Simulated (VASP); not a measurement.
# AlFe3B (Pm-3m) in VASP: further runs

Runs on AlFe3B. Level: PBE. Tasks: single point.

Program: VASP 6.6.1. These are calculated values, not measurements. Logs are shortened: lines on timing, memory, paths and dates and some standing lists are left out, and cuts for length are marked.

## (1) The cell of the first run

The structure is cubic, space group Pm-3m (No. 221). Conventional cell: a = 3.778 Å, b = 3.778 Å, c = 3.778 Å, α = 90.00°, β = 90.00°, γ = 90.00°. Al (site symmetry m-3m) has 12 Fe at 2.67 Å and 8 B at 3.27 Å within 3.5 Å. Fe (site symmetry 4/mmm) has 2 B at 1.89 Å within 2.5 Å. B (site symmetry m-3m) has 6 Fe at 1.89 Å within 2.5 Å.

## (2) Single point, PBE

INCAR reads:

```
  PREC = Accurate
  ENCUT = 520
  EDIFF = 1E-6
  ISMEAR = 0
  SIGMA = 0.1
  LREAL = F
  LASPH = T
  NELM = 60
  ALGO = Normal
  ISIF = 2
  LWAVE = F
  LCHARG = F
  GGA = PE
  NBANDS = 23
```

KPOINTS reads:

```
regular mesh
0
Gamma
  10 10 10
```

POSCAR reads:

```
AlFe3B
1.0
    3.7781493244      0.0000000000      0.0000000000
    0.0000000000      3.7781493244      0.0000000000
    0.0000000000      0.0000000000      3.7781493244
Al Fe B
1 3 1
Direct
    0.5000000000      0.5000000000      0.5000000000
    0.5000000000      0.0000000000      0.0000000000
    0.0000000000      0.5000000000      0.0000000000
    0.0000000000      0.0000000000      0.5000000000
    0.0000000000      0.0000000000      0.0000000000
```

Potentials or basis: VASP PAW PBE potentials, release 64 (Al, Fe, B).

On the command line:

```
$ cat potpaw_PBE.64/Al/POTCAR potpaw_PBE.64/Fe/POTCAR potpaw_PBE.64/B/POTCAR > POTCAR
$ mpirun -np 1 vasp_std > vasp.out
```

OUTCAR:

```text
PREC = Accurate
   ENCUT = 520
   EDIFF = 1E-6
   ISMEAR = 0
   LREAL = F
   LASPH = T
   NELM = 60
   ISIF = 2
   GGA = PE

 ion  position               nearest neighbor table
   1  0.500  0.500  0.500-   2 2.67   3 2.67   4 2.67   2 2.67   3 2.67   2 2.67   4 2.67   2 2.67
                             3 2.67   4 2.67   3 2.67   4 2.67
   2  0.500  0.000  0.000-   5 1.89   5 1.89   4 2.67   1 2.67   1 2.67   4 2.67   1 2.67   3 2.67
                             1 2.67   3 2.67   4 2.67   3 2.67   4 2.67   3 2.67
   3  0.000  0.500  0.000-   5 1.89   5 1.89   4 2.67   1 2.67   1 2.67   4 2.67   2 2.67   4 2.67
                             2 2.67   4 2.67   1 2.67   2 2.67   1 2.67   2 2.67
   4  0.000  0.000  0.500-   5 1.89   5 1.89   3 2.67   1 2.67   2 2.67   3 2.67   2 2.67   1 2.67
                             3 2.67   3 2.67   1 2.67   2 2.67   2 2.67   1 2.67
   5  0.000  0.000  0.000-   2 1.89   3 1.89   4 1.89   4 1.89   3 1.89   2 1.89

  LATTYP: Found a simple cubic cell.
 ALAT       =     3.7781493244

  Lattice vectors:

 A1 = (   3.7781493244,   0.0000000000,   0.0000000000)
 A2 = (   0.0000000000,   3.7781493244,   0.0000000000)
 A3 = (   0.0000000000,   0.0000000000,   3.7781493244)

Analysis of symmetry for initial positions (statically):
=====================================================================
 Subroutine PRICEL returns:
 Original cell was already a primitive cell.

 Routine SETGRP: Setting up the symmetry group for a
 simple cubic supercell.

 Subroutine GETGRP returns: Found 48 space group operations
 (whereof 48 operations were pure point group operations)
 out of a pool of 48 trial point group operations.

The static configuration has the point symmetry O_h .

Analysis of symmetry for dynamics (positions and initial velocities):
=====================================================================
 Subroutine PRICEL returns:
 Original cell was already a primitive cell.

 Routine SETGRP: Setting up the symmetry group for a
 simple cubic supercell.

 Subroutine GETGRP returns: Found 48 space group operations
 (whereof 48 operations were pure point group operations)
 out of a pool of 48 trial point group operations.

The dynamic configuration has the point symmetry O_h .

 Subroutine INISYM returns: Found 48 space group operations
 (whereof 48 operations are pure point group operations),
 and found     1 'primitive' translations

----------------------------------------------------------------------------------------

                                     Primitive cell

  volume of cell :      53.9309

  direct lattice vectors                    reciprocal lattice vectors
     3.778149324  0.000000000  0.000000000     0.264679851  0.000000000  0.000000000
     0.000000000  3.778149324  0.000000000     0.000000000  0.264679851  0.000000000
     0.000000000  0.000000000  3.778149324     0.000000000  0.000000000  0.264679851

  length of vectors
     3.778149324  3.778149324  3.778149324     0.264679851  0.264679851  0.264679851

  position of ions in fractional coordinates (direct lattice)
     0.500000000  0.500000000  0.500000000
     0.500000000  0.000000000  0.000000000
     0.000000000  0.500000000  0.000000000
     0.000000000  0.000000000  0.500000000
     0.000000000  0.000000000  0.000000000

  ion indices of the primitive-cell ions
   primitive index   ion index
                 1           1
                 2           2
                 3           3
                 4           4
                 5           5

----------------------------------------------------------------------------------------

 KPOINTS: regular mesh

Automatic generation of k-mesh.
 Grid dimensions read from file:
 generate k-points for:   10   10   10

 Generating k-lattice:

  Cartesian coordinates                     Fractional coordinates (reciprocal lattice)
     0.026467985  0.000000000  0.000000000     0.100000000  0.000000000  0.000000000
     0.000000000  0.026467985  0.000000000     0.000000000  0.100000000  0.000000000
     0.000000000  0.000000000  0.026467985     0.000000000  0.000000000  0.100000000

  Length of vectors
     0.026467985  0.026467985  0.026467985

  Shift w.r.t. Gamma in fractional coordinates (k-lattice)
     0.000000000  0.000000000  0.000000000

 Subroutine IBZKPT returns following result:
 ===========================================

 Found     56 irreducible k-points:

 Following reciprocal coordinates:
            Coordinates               Weight
  0.000000  0.000000  0.000000      1.000000
  0.100000  0.000000  0.000000      6.000000
  0.200000  0.000000  0.000000      6.000000
  0.300000  0.000000  0.000000      6.000000
  0.400000  0.000000  0.000000      6.000000
  0.500000  0.000000  0.000000      3.000000
[... 16 lines left out ...]
  0.200000  0.100000  0.100000     24.000000
  0.300000  0.100000  0.100000     24.000000
 [... further k-points ...]
   k-points           NKPTS =     56   k-points in BZ     NKDIM =     56   number of bands    NBANDS=     23
   number of dos      NEDOS =    301   number of ions     NIONS =      5
   total plane-waves  NPLWV =  21952
   dimension x,y,z NGX =    28 NGY =   28 NGZ =   28
   dimension x,y,z NGXF=    56 NGYF=   56 NGZF=   56
   ions per type =               1   3   1
   NGX,Y,Z   is equivalent  to a cutoff of  12.32, 12.32, 12.32 a.u.
   NGXF,Y,Z  is equivalent  to a cutoff of  24.64, 24.64, 24.64 a.u.
 SYSTEM =  unknown system
   PREC   = accura    normal or accurate (medium, high low for compatibility)
   ISTART =      0    job   : 0-new  1-cont  2-samecut
   ICHARG =      2    charge: 1-file 2-atom 10-const
   ISPIN  =      1    spin polarized calculation?
   LNONCOLLINEAR =      F non collinear calculations
   LSORBIT =      F    spin-orbit coupling
   LASPH  =      T    aspherical Exc in radial PAW
   ENCUT  =  520.0 eV  38.22 Ry    6.18 a.u.   7.02  7.02  7.02*2*pi/ulx,y,z
   NELM   =     60;   NELMIN=  2; NELMDL= -5     # of ELM steps
   EDIFF  = 0.1E-05   stopping-criterion for ELM
   LREAL  =      F    real-space projection
   EDIFFG = 0.1E-04   stopping-criterion for IOM
   NSW    =      0    number of steps for IOM
   IBRION =     -1    ionic relax: 0-MD 1-quasi-New 2-CG
   NFREE  =      0    steps in history (QN), initial steepest desc. (CG)
   ISIF   =      2    stress and relaxation
   ISYM   =      2    0-nonsym 1-usesym 2-fastsym
   POTIM  = 0.5000    time-step for ionic-motion
   TEBEG  =    0.0;   TEEND  =   0.0 temperature during run
   PSTRESS=    0.0 pullay stress
   NELECT =      30.0000    total number of electrons
   NUPDOWN=      -1.0000    fix difference up-down
   EMIN   =  10.00;   EMAX   =-10.00  energy-range for DOS
   EFERMI =   0.00;   METHOD = LEGACY
   ISMEAR =     0;   SIGMA  =   0.10  broadening in eV -4-tet -1-fermi 0-gaus
   EFERMI_NEDOS =   21; number of points for ismear=-14 and -15
   IALGO  =     38    algorithm
   IMIX   =      4    mixing-type and parameters
     AMIX     =   0.40;   BMIX     =  1.00
     AMIX_MAG =   1.60;   BMIX_MAG =  1.00
  volume/ion in A,a.u.               =      10.79        72.79
  Fermi-wavevector in a.u.,A,eV,Ry     =   1.346386  2.544300 24.664019  1.812754
  Thomas-Fermi vector in A             =   2.474222
   LORBIT       =      0    0 simple, 1 ext, 2 COOP (PROOUT), +10 PAW based schemes
   GGA     = PE    functional components
   LHFCALC =     F    Hartree Fock is set to
   AEXX    =    0.0000 exact exchange contribution
   IVDW    =     0    specifies the selected vdW correction
   LEPSILON=     F    determine dielectric tensor
   LRPA    =     F    only Hartree local field effects (RPA)
 non-spin polarized calculation
 Gauss-broadening in eV      SIGMA  =   0.10
  energy-cutoff  :      520.00
  volume of cell :       53.93
 maximum number of plane-waves:      1472
   NGX = 15   NGY = 15   NGZ = 15

 number of electron      30.0000003 magnetization

 Free energy of the ion-electron system (eV)
  ---------------------------------------------------
  ext. energy  EPLUGINS =         0.00000000
  ---------------------------------------------------
  free energy    TOTEN  =       -35.45604530 eV

  energy without entropy =      -35.39753630  energy(sigma->0) =      -35.42679080

 E-fermi :   6.5706     XC(G=0): -12.4362

 val. band max:        6.5682631354   @ k =   0.5000   0.4000   0.4000
 cond. band min:       6.5707867418   @ k =   0.4000   0.4000   0.4000
 fundamental gap:      0.0025236064
 Fermi energy:         6.5706451826

 k-point     1 :       0.0000    0.0000    0.0000
  band No.  band energies     occupation
      1      -4.0735      2.00000
      2       0.1419      2.00000
      3       3.7932      2.00000
      4       3.7932      2.00000
      5       3.7932      2.00000
      6       3.9027      2.00000
[... 15 lines left out ...]
     22      11.7300      0.00000
     23      11.9489      0.00000

 k-point     2 :       0.1000    0.0000    0.0000
  band No.  band energies     occupation
      1      -3.9767      2.00000
      2       0.1801      2.00000
      3       3.6972      2.00000
      4       3.7837      2.00000
      5       3.7837      2.00000
      6       3.8199      2.00000
[... 15 lines left out ...]
     22      11.7987      0.00000
     23      12.2974      0.00000

 k-point     3 :       0.2000    0.0000    0.0000
  band No.  band energies     occupation
      1      -3.6937      2.00000
      2       0.2485      2.00000
      3       3.0807      2.00000
      4       3.7597      2.00000
      5       3.7597      2.00000
      6       3.8936      2.00000
[... 15 lines left out ...]
     22      11.9451      0.00000
     23      12.5192      0.00000

 k-point     4 :       0.3000    0.0000    0.0000
  band No.  band energies     occupation
      1      -3.2529      2.00000
      2       0.1646      2.00000
      3       2.4942      2.00000
      4       3.7322      2.00000
      5       3.7322      2.00000
      6       3.9939      2.00000
[... 15 lines left out ...]
     22      12.0203      0.00000
     23      12.6827      0.00000

 k-point     5 :       0.4000    0.0000    0.0000
  band No.  band energies     occupation
      1      -2.7420      2.00000
      2      -0.2402      2.00000
      3       2.4049      2.00000
      4       3.5919      2.00000
      5       3.7126      2.00000
      6       3.7126      2.00000
[... 15 lines left out ...]
     22      11.9285      0.00000
     23      12.7984      0.00000

 k-point     6 :       0.5000    0.0000    0.0000
  band No.  band energies     occupation
      1      -2.4558      2.00000
      2      -0.5398      2.00000
      3       2.5535      2.00000
      4       3.2817      2.00000
      5       3.7062      2.00000
      6       3.7062      2.00000
[... 15 lines left out ...]
     22      11.8344      0.00000
     23      12.8400      0.00000

 k-point     7 :       0.1000    0.1000    0.0000
  band No.  band energies     occupation
      1      -3.8806      2.00000
      2       0.2211      2.00000
      3       3.6142      2.00000
      4       3.7320      2.00000
      5       3.7482      2.00000
      6       3.8866      2.00000
[... 353 lines left out ...]
     22      13.3457      0.00000
     23      14.0031      0.00000

 k-point    21 :       0.5000    0.5000    0.0000
  band No.  band energies     occupation
      1      -0.9929      2.00000
      2       0.8632      2.00000
      3       0.8632      2.00000
      4       1.4638      2.00000
      5       2.9411      2.00000
      6       3.8556      2.00000
[... 15 lines left out ...]
     22      14.0722      0.00000
     23      14.1504      0.00000

 k-point    22 :       0.1000    0.1000    0.1000
  band No.  band energies     occupation
      1      -3.7850      2.00000
      2       0.2645      2.00000
      3       3.6281      2.00000
      4       3.6281      2.00000
      5       3.6512      2.00000
      6       3.8880      2.00000
[... 15 lines left out ...]
     22      11.9872      0.00000
     23      12.8074      0.00000

 k-point    23 :       0.2000    0.1000    0.1000
  band No.  band energies     occupation
      1      -3.5055      2.00000
      2       0.3512      2.00000
      3       3.0008      2.00000
      4       3.5598      2.00000
      5       3.5815      2.00000
      6       3.9712      2.00000
[... 15 lines left out ...]
     22      12.3635      0.00000
     23      12.9951      0.00000

 k-point    24 :       0.3000    0.1000    0.1000
  band No.  band energies     occupation
      1      -3.0699      2.00000
      2       0.2983      2.00000
      3       2.4213      2.00000
      4       3.4620      2.00000
      5       3.4734      2.00000
      6       3.8707      2.00000
[... 15 lines left out ...]
     22      12.7851      0.00000
     23      13.0551      0.00000

 [... further k-points ...]

------------------------ aborting loop because EDIFF is reached ----------------------------------------

  FORCE on cell =-STRESS in cart. coord.  units (eV):
  Direction    XX          YY          ZZ          XY          YZ          ZX
  --------------------------------------------------------------------------------------
  -------------------------------------------------------------------------------------
  Total        0.1371977      0.1371977      0.1371977      0.0000000     -0.0000000      0.0000000
  in kB        4.0758681      4.0758681      4.0758681      0.0000000     -0.0000000      0.0000000
  external PRESSURE =       4.0758681 kB  Pullay stress =       0.0000000 kB

 VOLUME and BASIS-vectors are now :
 -----------------------------------------------------------------------------
  energy-cutoff  :      520.00
  volume of cell :       53.93
      direct lattice vectors                 reciprocal lattice vectors
     3.778149324  0.000000000  0.000000000     0.264679851  0.000000000  0.000000000
     0.000000000  3.778149324  0.000000000     0.000000000  0.264679851  0.000000000
     0.000000000  0.000000000  3.778149324     0.000000000  0.000000000  0.264679851

 POSITION                                       TOTAL-FORCE (eV/Angst)
 -----------------------------------------------------------------------------------
      1.88907      1.88907      1.88907         0.000000      0.000000      0.000000
      1.88907      0.00000      0.00000         0.000000      0.000000      0.000000
      0.00000      1.88907      0.00000         0.000000      0.000000      0.000000
      0.00000      0.00000      1.88907         0.000000      0.000000      0.000000
      0.00000      0.00000      0.00000         0.000000      0.000000      0.000000
 -----------------------------------------------------------------------------------
    total drift:                               -0.000000      0.000000     -0.000000

  FREE ENERGIE OF THE ION-ELECTRON SYSTEM (eV)
  ---------------------------------------------------
  free  energy   TOTEN  =       -35.4560452962 eV

  energy  without entropy=      -35.3975363011  energy(sigma->0) =      -35.42679080
```

It took 35 s on 1 thread of Intel Xeon 6975P-C (Granite Rapids), shared host; peak memory 0.2 GiB.

What came out:

```yaml
Free_energy: -35.4560 eV
Pressure: 0.4 GPa
Band_gap_on_the_k_mesh: zero (bands 15 and 16 overlap by 0.18 eV)
```

Levels at points of the mesh, in eV from the Fermi level:
```csv
k point,band 13,band 14,band 15,band 16,band 17,band 18
"(0.00, 0.00, 0.00)",-0.42,-0.22,-0.22,0.81,0.87,0.87
"(0.50, 0.00, 0.00)",-0.36,-0.36,-0.27,0.10,0.87,2.66
"(0.50, 0.50, 0.00)",-0.56,-0.40,-0.14,0.07,0.27,1.38
"(0.50, 0.50, 0.50)",-1.18,-1.18,-0.04,-0.04,0.73,0.73
```

Caveat: the run has no spin polarisation.

## (3) Single point, PBE

This run uses another cell than the first one, of 11.17 Å³/atom.

INCAR reads:

```
PREC = Accurate
ENCUT = 520
EDIFF = 1E-6
ISMEAR = 0
SIGMA = 0.1
LREAL = F
LASPH = T
NELM = 60
ALGO = Normal
ISIF = 2
LWAVE = F
LCHARG = F
GGA = PE
NBANDS = 23
```

KPOINTS reads:

```
Automatic mesh
0
Gamma
  10 10 10
```

Changes to POSCAR since step 2:

```diff
@@ -2,5 +2,5 @@
 1.0
-    3.7781493244      0.0000000000      0.0000000000
-    0.0000000000      3.7781493244      0.0000000000
-    0.0000000000      0.0000000000      3.7781493244
+    3.8223220000      0.0000000000      0.0000000000
+    0.0000000000      3.8223220000      0.0000000000
+    0.0000000000      0.0000000000      3.8223220000
 Al Fe B
```

Potentials or basis: VASP PAW PBE potentials, release 64 (Al, Fe, B).

On the command line:

```
$ cat potpaw_PBE.64/Al/POTCAR potpaw_PBE.64/Fe/POTCAR potpaw_PBE.64/B/POTCAR > POTCAR
$ mpirun -np 1 vasp_std > vasp.out
```

Run time: 34 s. Hardware: 1 thread of Intel Xeon 6975P-C (Granite Rapids), shared host; peak memory 0.2 GiB.

Results (log left out):

```
Free energy            : -35.4190 eV
Pressure               : -6.4 GPa
Band gap on the k mesh : zero (bands 15 and 16 overlap by 0.17 eV)
```

Levels at points of the mesh, in eV from the Fermi level:
```
           k point  band 11  band 12  band 13  band 14  band 15  band 16  band 17  band 18  band 19  band 20
(0.00, 0.00, 0.00)    -0.39    -0.39    -0.39    -0.21    -0.21     0.77     0.82     0.82     0.82     5.02
(0.50, 0.00, 0.00)    -0.78    -0.76    -0.34    -0.34    -0.26     0.10     0.82     2.55     2.55     4.45
(0.50, 0.50, 0.00)    -1.02    -1.02    -0.54    -0.38    -0.13     0.06     0.26     1.31     1.31     4.35
(0.50, 0.50, 0.50)    -1.20    -1.12    -1.12    -1.12    -0.04    -0.04     0.69     0.69     0.69     3.06
```

Caveat: the cell stands under tension; the run has no spin polarisation.
